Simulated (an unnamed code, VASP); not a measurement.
## Two plane-wave programs on Sr4Ti5O14

```xyz
23
Lattice="3.9365 0.0000 0.0000 0.0000 3.9365 0.0000 0.0000 0.0000 29.7461" Properties=species:S:1:pos:R:3 pbc="T T T"
Ti    1.9683    1.9683    7.1158
Ti    1.9683    1.9683   10.9645
Ti    1.9683    1.9683   14.8730
Ti    1.9683    1.9683   18.7816
Ti    1.9683    1.9683   22.6303
O     0.0000    1.9683    7.0216
O     1.9683    0.0000    7.0216
O     1.9683    1.9683    8.9595
O     0.0000    1.9683   10.9455
O     1.9683    0.0000   10.9455
O     1.9683    1.9683   12.9042
O     0.0000    1.9683   14.8730
O     1.9683    0.0000   14.8730
O     1.9683    1.9683   16.8419
O     0.0000    1.9683   18.8006
O     1.9683    0.0000   18.8006
O     1.9683    1.9683   20.7866
O     0.0000    1.9683   22.7245
O     1.9683    0.0000   22.7245
Sr    0.0000    0.0000    8.8149
Sr    0.0000    0.0000   12.8805
Sr    0.0000    0.0000   16.8656
Sr    0.0000    0.0000   20.9312
```

Alike in both runs: functional PBE; k mesh 8 × 8 × 1; occupations gaussian, width 0.03 eV; no spin polarisation.

The unnamed code relaxed the structure, and its values are those at the end. VASP's run is a single point on that final structure, the one shown.

|  | VASP | unnamed code |
| --- | --- | --- |
| version | VASP 6.6.1 | unnamed code |
| potentials or method | VASP PAW PBE potentials, release 64 (Ti_sv, O, Sr_sv), cutoff 520 eV | scalar-relativistic, plane waves, PAW |
| valence electrons in the cell | 184 | 184 |

VASP gave:

| Item | Value |
| --- | --- |
| gap on the k mesh at the Fermi level (eV) | 0.96 |
| least direct gap on the mesh (eV) | 1.67 |
| rms of the force components (eV/Å) | 0.020 |

Q: What did the unnamed code give for the same quantities?

A: gap on the k mesh at the Fermi level (eV): 1.00; least direct gap on the mesh (eV): 1.70; rms of the force components (eV/Å): 0.001.

The unnamed code's warnings: xc potential rough in thin density.

Time and hardware:

- unnamed code: 13 s of wall time on 1 NVIDIA H100 GPU, with 2 threads of an AMD EPYC 7R13 (Zen 3).

Each run was timed once on a host shared with other jobs, which can slow it. The unnamed code's time covers its whole relaxation, of 3 steps. The unnamed code was a development build.
